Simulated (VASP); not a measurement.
# BaZrO3 (Pm-3m) in VASP: single point with PBEsol

Aim: the single point of BaZrO3 with PBEsol.

Everything below comes from runs of VASP 6.6.1. Logs are shortened: lines on timing, memory, paths and dates and some standing lists are left out, and cuts for length are marked.

**1. The cell of the first run**

Symmetry: Pm-3m, No. 221, cubic system. The conventional cell has a = 4.181 Å, b = 4.181 Å, c = 4.181 Å, α = 90.00°, β = 90.00°, γ = 90.00°. Within 3.9 Å of Ba (site symmetry m-3m) lie 12 O at 2.96 Å and 8 Zr at 3.62 Å. Within 2.8 Å of Zr (site symmetry m-3m) lie 6 O at 2.09 Å. Within 2.8 Å of O (site symmetry 4/mmm) lie 2 Zr at 2.09 Å.

**2. Single point, PBEsol**

INCAR

```
SYSTEM = BaZrO3
ALGO = Normal
EDIFF = 1E-6
ENCUT = 1340
GGA = PS
GGA_COMPAT = .FALSE.
ISIF = 2
ISMEAR = 0
LASPH = .TRUE.
LCHARG = .FALSE.
LREAL = .FALSE.
LWAVE = .FALSE.
NBANDS = 28
NELM = 120
PREC = Accurate
SIGMA = 0.02
```

KPOINTS

```
k-points
0
G
  6 6 6
  0 0 0
```

POSCAR

```
BaZrO3
1.0
    4.1807189703      0.0000000000      0.0000000000
    0.0000000000      4.1807189703      0.0000000000
    0.0000000000      0.0000000000      4.1807189703
Ba Zr O
1 1 3
Direct
    0.0000000000      0.0000000000      0.0000000000
    0.5000000000      0.5000000000      0.5000000000
    0.5000000000      0.5000000000      0.0000000000
    0.0000000000      0.5000000000      0.5000000000
    0.5000000000      0.0000000000      0.5000000000
```

Potentials or basis: VASP PAW PBE potentials, release 64 (Ba_sv, Zr_sv, O_h).

Launch:

```console
cat potpaw_PBE.64/Ba_sv/POTCAR potpaw_PBE.64/Zr_sv/POTCAR potpaw_PBE.64/O_h/POTCAR > POTCAR
mpirun -np 1 vasp_std > vasp.out
```

OUTCAR:

```text
SYSTEM = BaZrO3
   EDIFF = 1E-6
   ENCUT = 1340
   GGA = PS
   ISIF = 2
   ISMEAR = 0
   LASPH = .TRUE.
   LREAL = .FALSE.
   NELM = 120
   PREC = Accurate

 ion  position               nearest neighbor table
   1  0.000  0.000  0.000-   3 2.96   4 2.96   5 2.96   4 2.96   5 2.96   3 2.96   4 2.96   4 2.96
                             3 2.96   5 2.96   5 2.96   3 2.96   2 3.62   2 3.62   2 3.62   2 3.62
   2  0.500  0.500  0.500-   3 2.09   4 2.09   5 2.09   3 2.09   5 2.09   4 2.09   1 3.62   1 3.62
                             1 3.62   1 3.62   1 3.62   1 3.62   1 3.62   1 3.62
   3  0.500  0.500  0.000-   2 2.09   2 2.09   1 2.96   1 2.96   1 2.96   1 2.96
   4  0.000  0.500  0.500-   2 2.09   2 2.09   1 2.96   1 2.96   1 2.96   1 2.96
   5  0.500  0.000  0.500-   2 2.09   2 2.09   1 2.96   1 2.96   1 2.96   1 2.96

  LATTYP: Found a simple cubic cell.
 ALAT       =     4.1807189703

  Lattice vectors:

 A1 = (   4.1807189703,   0.0000000000,   0.0000000000)
 A2 = (   0.0000000000,   4.1807189703,   0.0000000000)
 A3 = (   0.0000000000,   0.0000000000,   4.1807189703)

Analysis of symmetry for initial positions (statically):
=====================================================================
 Subroutine PRICEL returns:
 Original cell was already a primitive cell.

 Routine SETGRP: Setting up the symmetry group for a
 simple cubic supercell.

 Subroutine GETGRP returns: Found 48 space group operations
 (whereof 48 operations were pure point group operations)
 out of a pool of 48 trial point group operations.

The static configuration has the point symmetry O_h .

Analysis of symmetry for dynamics (positions and initial velocities):
=====================================================================
 Subroutine PRICEL returns:
 Original cell was already a primitive cell.

 Routine SETGRP: Setting up the symmetry group for a
 simple cubic supercell.

 Subroutine GETGRP returns: Found 48 space group operations
 (whereof 48 operations were pure point group operations)
 out of a pool of 48 trial point group operations.

The dynamic configuration has the point symmetry O_h .

 Subroutine INISYM returns: Found 48 space group operations
 (whereof 48 operations are pure point group operations),
 and found     1 'primitive' translations

----------------------------------------------------------------------------------------

                                     Primitive cell

  volume of cell :      73.0723

  direct lattice vectors                    reciprocal lattice vectors
     4.180718970  0.000000000  0.000000000     0.239193308  0.000000000  0.000000000
     0.000000000  4.180718970  0.000000000     0.000000000  0.239193308  0.000000000
     0.000000000  0.000000000  4.180718970     0.000000000  0.000000000  0.239193308

  length of vectors
     4.180718970  4.180718970  4.180718970     0.239193308  0.239193308  0.239193308

  position of ions in fractional coordinates (direct lattice)
     0.000000000  0.000000000  0.000000000
     0.500000000  0.500000000  0.500000000
     0.500000000  0.500000000  0.000000000
     0.000000000  0.500000000  0.500000000
     0.500000000  0.000000000  0.500000000

  ion indices of the primitive-cell ions
   primitive index   ion index
                 1           1
                 2           2
                 3           3
                 4           4
                 5           5

----------------------------------------------------------------------------------------

 KPOINTS: k-points

Automatic generation of k-mesh.
 Grid dimensions read from file:
 generate k-points for:    6    6    6

 Generating k-lattice:

  Cartesian coordinates                     Fractional coordinates (reciprocal lattice)
     0.039865551  0.000000000  0.000000000     0.166666667  0.000000000  0.000000000
     0.000000000  0.039865551  0.000000000     0.000000000  0.166666667  0.000000000
     0.000000000  0.000000000  0.039865551     0.000000000  0.000000000  0.166666667

  Length of vectors
     0.039865551  0.039865551  0.039865551

  Shift w.r.t. Gamma in fractional coordinates (k-lattice)
     0.000000000  0.000000000  0.000000000

 Subroutine IBZKPT returns following result:
 ===========================================

 Found     20 irreducible k-points:

 Following reciprocal coordinates:
            Coordinates               Weight
  0.000000  0.000000  0.000000      1.000000
  0.166667  0.000000  0.000000      6.000000
  0.333333  0.000000  0.000000      6.000000
  0.500000  0.000000  0.000000      3.000000
  0.166667  0.166667  0.000000     12.000000
  0.333333  0.166667  0.000000     24.000000
[... 12 lines left out ...]
  0.500000  0.500000  0.333333      6.000000
  0.500000  0.500000  0.500000      1.000000
   k-points           NKPTS =     20   k-points in BZ     NKDIM =     20   number of bands    NBANDS=     28
   number of dos      NEDOS =    301   number of ions     NIONS =      5
   total plane-waves  NPLWV = 125000
   dimension x,y,z NGX =    50 NGY =   50 NGZ =   50
   dimension x,y,z NGXF=   100 NGYF=  100 NGZF=  100
   ions per type =               1   1   3
   NGX,Y,Z   is equivalent  to a cutoff of  19.88, 19.88, 19.88 a.u.
   NGXF,Y,Z  is equivalent  to a cutoff of  39.76, 39.76, 39.76 a.u.
 SYSTEM =  BaZrO3
   PREC   = accura    normal or accurate (medium, high low for compatibility)
   ISTART =      0    job   : 0-new  1-cont  2-samecut
   ICHARG =      2    charge: 1-file 2-atom 10-const
   ISPIN  =      1    spin polarized calculation?
   LNONCOLLINEAR =      F non collinear calculations
   LSORBIT =      F    spin-orbit coupling
   LASPH  =      T    aspherical Exc in radial PAW
   ENCUT  = 1340.0 eV  98.49 Ry    9.92 a.u.  12.48 12.48 12.48*2*pi/ulx,y,z
   NELM   =    120;   NELMIN=  2; NELMDL= -5     # of ELM steps
   EDIFF  = 0.1E-05   stopping-criterion for ELM
   LREAL  =      F    real-space projection
   EDIFFG = 0.1E-04   stopping-criterion for IOM
   NSW    =      0    number of steps for IOM
   IBRION =     -1    ionic relax: 0-MD 1-quasi-New 2-CG
   NFREE  =      0    steps in history (QN), initial steepest desc. (CG)
   ISIF   =      2    stress and relaxation
   ISYM   =      2    0-nonsym 1-usesym 2-fastsym
   POTIM  = 0.5000    time-step for ionic-motion
   TEBEG  =    0.0;   TEEND  =   0.0 temperature during run
   PSTRESS=    0.0 pullay stress
   NELECT =      40.0000    total number of electrons
   NUPDOWN=      -1.0000    fix difference up-down
   EMIN   =  10.00;   EMAX   =-10.00  energy-range for DOS
   EFERMI =   0.00;   METHOD = LEGACY
   ISMEAR =     0;   SIGMA  =   0.02  broadening in eV -4-tet -1-fermi 0-gaus
   EFERMI_NEDOS =   21; number of points for ismear=-14 and -15
   IALGO  =     38    algorithm
   IMIX   =      4    mixing-type and parameters
     AMIX     =   0.40;   BMIX     =  1.00
     AMIX_MAG =   1.60;   BMIX_MAG =  1.00
  volume/ion in A,a.u.               =      14.61        98.62
  Fermi-wavevector in a.u.,A,eV,Ry     =   1.339195  2.530712 24.401281  1.793444
  Thomas-Fermi vector in A             =   2.467606
   LORBIT       =      0    0 simple, 1 ext, 2 COOP (PROOUT), +10 PAW based schemes
   GGA     = PS    functional components
   LHFCALC =     F    Hartree Fock is set to
   AEXX    =    0.0000 exact exchange contribution
   IVDW    =     0    specifies the selected vdW correction
   LEPSILON=     F    determine dielectric tensor
   LRPA    =     F    only Hartree local field effects (RPA)
 non-spin polarized calculation
 Gauss-broadening in eV      SIGMA  =   0.02
  energy-cutoff  :     1340.00
  volume of cell :       73.07
 maximum number of plane-waves:      8217
 NGX is ok and might be reduce to    50
   NGX = 25   NGY = 25   NGZ = 25

 number of electron      40.0000000 magnetization

 Free energy of the ion-electron system (eV)
  ---------------------------------------------------
  ext. energy  EPLUGINS =         0.00000000
  ---------------------------------------------------
  free energy    TOTEN  =       -43.64173477 eV

  energy without entropy =      -43.64173477  energy(sigma->0) =      -43.64173477

 E-fermi :   4.2517     XC(G=0): -11.0641

 val. band max:        4.0008009199   @ k =   0.5000   0.5000   0.5000
 cond. band min:       7.1280462734   @ k =   0.0000   0.0000   0.0000
 fundamental gap:      3.1272453535
 Fermi energy:         4.2516629052

 k-point     1 :       0.0000    0.0000    0.0000
  band No.  band energies     occupation
      1     -42.8234      2.00000
      2     -21.2140      2.00000
      3     -21.0446      2.00000
      4     -21.0446      2.00000
      5     -21.0446      2.00000
      6     -12.2970      2.00000
[... 20 lines left out ...]
     27      11.5526      0.00000
     28      11.5526      0.00000

 k-point     2 :       0.1667    0.0000    0.0000
  band No.  band energies     occupation
      1     -42.8226      2.00000
      2     -21.2871      2.00000
      3     -21.0427      2.00000
      4     -21.0427      2.00000
      5     -21.0224      2.00000
      6     -12.3068      2.00000
[... 20 lines left out ...]
     27      11.5539      0.00000
     28      12.2245      0.00000

 k-point     3 :       0.3333    0.0000    0.0000
  band No.  band energies     occupation
      1     -42.8208      2.00000
      2     -21.4181      2.00000
      3     -21.0390      2.00000
      4     -21.0390      2.00000
      5     -20.9873      2.00000
      6     -12.4206      2.00000
[... 20 lines left out ...]
     27      11.6016      0.00000
     28      11.7983      0.00000

 k-point     4 :       0.5000    0.0000    0.0000
  band No.  band energies     occupation
      1     -42.8199      2.00000
      2     -21.4795      2.00000
      3     -21.0371      2.00000
      4     -21.0371      2.00000
      5     -20.9712      2.00000
      6     -12.4843      2.00000
[... 454 lines left out ...]
     27      12.2810      0.00000
     28      12.9933      0.00000

 k-point    19 :       0.5000    0.5000    0.3333
  band No.  band energies     occupation
      1     -42.8138      2.00000
      2     -21.2925      2.00000
      3     -21.2925      2.00000
      4     -21.2278      2.00000
      5     -21.0851      2.00000
      6     -11.3283      2.00000
[... 20 lines left out ...]
     27      12.5521      0.00000
     28      13.3456      0.00000

 k-point    20 :       0.5000    0.5000    0.5000
  band No.  band energies     occupation
      1     -42.8129      2.00000
      2     -21.2899      2.00000
      3     -21.2899      2.00000
      4     -21.2899      2.00000
      5     -21.0754      2.00000
      6     -11.0307      2.00000
[... 20 lines left out ...]
     27      13.2194      0.00000
     28      13.2194      0.00000

------------------------ aborting loop because EDIFF is reached ----------------------------------------

  FORCE on cell =-STRESS in cart. coord.  units (eV):
  Direction    XX          YY          ZZ          XY          YZ          ZX
  --------------------------------------------------------------------------------------
  -------------------------------------------------------------------------------------
  Total        0.4742413      0.4742413      0.4742413      0.0000000     -0.0000000      0.0000000
  in kB       10.3981722     10.3981722     10.3981722      0.0000000     -0.0000000      0.0000000
  external PRESSURE =      10.3981722 kB  Pullay stress =       0.0000000 kB

 VOLUME and BASIS-vectors are now :
 -----------------------------------------------------------------------------
  energy-cutoff  :     1340.00
  volume of cell :       73.07
      direct lattice vectors                 reciprocal lattice vectors
     4.180718970  0.000000000  0.000000000     0.239193308  0.000000000  0.000000000
     0.000000000  4.180718970  0.000000000     0.000000000  0.239193308  0.000000000
     0.000000000  0.000000000  4.180718970     0.000000000  0.000000000  0.239193308

 POSITION                                       TOTAL-FORCE (eV/Angst)
 -----------------------------------------------------------------------------------
      0.00000      0.00000      0.00000         0.000000      0.000000      0.000000
      2.09036      2.09036      2.09036         0.000000      0.000000      0.000000
      2.09036      2.09036      0.00000         0.000000      0.000000      0.000000
      0.00000      2.09036      2.09036         0.000000      0.000000      0.000000
      2.09036      0.00000      2.09036         0.000000      0.000000      0.000000
 -----------------------------------------------------------------------------------
    total drift:                                0.000000     -0.000000      0.000000

  FREE ENERGIE OF THE ION-ELECTRON SYSTEM (eV)
  ---------------------------------------------------
  free  energy   TOTEN  =       -43.6417347687 eV

  energy  without entropy=      -43.6417347687  energy(sigma->0) =      -43.64173477
```

Wall time 3.4 min (1 thread of AMD EPYC 7R13 (Zen 3), shared host); peak memory 0.42 GiB.

Results:

| Quantity | Value |
| --- | --- |
| Free energy | -43.6417 eV |
| Pressure | 1.0 GPa |
| Band gap on the k mesh | 3.13 eV (least direct gap 3.34 eV) |

Caveat: the PAW data sets were made with another functional, which shifts forces and pressure a little; spin-orbit coupling is left out, which moves the levels of the heavy elements.
